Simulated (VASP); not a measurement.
TiO2, 12 atoms in the cell. The structure is monoclinic, space group C2/m (No. 12). The conventional cell has a = 12.307 Å, b = 3.767 Å, c = 6.616 Å, α = 90.00°, β = 106.95°, γ = 90.00°. Ti (site symmetry m) has 6 O at 1.86 to 2.16 Å within 2.5 Å. Ti (site symmetry m) has 6 O at 1.78 to 2.34 Å within 2.4 Å. Within 2.6 Å of O (site symmetry m) lie 3 Ti at 1.94 to 2.03 Å and 2 O at 2.53 Å. Within 2.8 Å of O (site symmetry m) lie 4 Ti at 1.96 to 2.34 Å and 5 O at 2.53 to 2.71 Å. Within 2.4 Å of O (site symmetry m) lie 2 Ti at 1.78 to 1.87 Å. O (site symmetry m) has 3 Ti at 1.86 to 2.16 Å and 2 O at 2.54 to 2.67 Å within 2.7 Å. 

| Quantity | Value |
| --- | --- |
| Program | VASP 6.6.1 |
| Task | relaxation of cell and atoms |
| Functional | LDA |
| Potentials or basis | VASP PAW LDA potentials, release 64 (Ti_sv, O) |
| Cutoff | 600 eV |
| k mesh | 8 × 8 × 4 |
| Occupations | fermi-dirac, width 0.05 eV |
| Spin | no spin polarisation |
| Dipole correction | no |
| Further INCAR settings | ALGO = Normal; EDIFF = 1e-07; IBRION = 2; EDIFFG = -0.01; NSW = 60; ISIF = 3 |

Potentials or basis: VASP PAW LDA potentials, release 64 (Ti_sv, O).

Run with:

```console
$ cat potpaw_LDA.64/Ti_sv/POTCAR potpaw_LDA.64/O/POTCAR > POTCAR
$ mpirun -np 4 vasp_std > vasp.out
```

Hardware: 4 MPI ranks on Intel(R) Xeon(R) Platinum 8259CL CPU @ 2.50GHz (Skylake/Cascade Lake) (shared host).

Task: How long does it take, and how much memory?

Result: It took 82 min on 4 MPI ranks on Intel(R) Xeon(R) Platinum 8259CL CPU @ 2.50GHz (Skylake/Cascade Lake), with other jobs on the host, peak memory 0.73 GiB a rank. Counts: scf iterations 193, k points 78, ion steps 22.
